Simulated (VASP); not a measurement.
HfS2, 3 atoms in the cell. The cell holds a slab with vacuum, 3 atoms: a = 3.669 Å, b = 3.669 Å, c = 18.000 Å, α = 90.00°, β = 90.00°, γ = 120.00°. 

| Property | Result |
| --- | --- |
| Program | VASP 6.6.1 |
| Task | single point |
| Functional | HSE06 |
| Potentials or basis | VASP PAW PBE potentials, release 64 (Hf_pv, S) |
| Cutoff | 400 eV |
| k mesh | 6 × 6 × 1 |
| Occupations | fermi-dirac, width 0.05 eV |
| Spin | no spin polarisation |
| Dipole correction | no |
| Grid for exact exchange (PRECFOCK) | Normal |
| Further INCAR settings | ALGO = Normal; EDIFF = 1e-06; NBANDS = 18 |
| Share of exact exchange | 0.25 |
| Screening parameter | 0.2079 1/Å |

Potentials or basis: VASP PAW PBE potentials, release 64 (Hf_pv, S).

Launch:

```bash
$ cat potpaw_PBE.64/Hf_pv/POTCAR potpaw_PBE.64/S/POTCAR > POTCAR
$ cp INCAR.step1 INCAR
$ mpirun -np 1 vasp_std > vasp.out
$ cp INCAR.step2 INCAR
$ mpirun -np 1 vasp_std > vasp.out
```

Hardware: 1 thread of Oxide Virtual Turin-like Processor, on a shared host.

**Question.** Estimate the wall time of this run.

**Answer.** Wall time 30 min on 1 thread of Oxide Virtual Turin-like Processor (shared host), peak memory 0.33 GiB. Counts: k points 7.
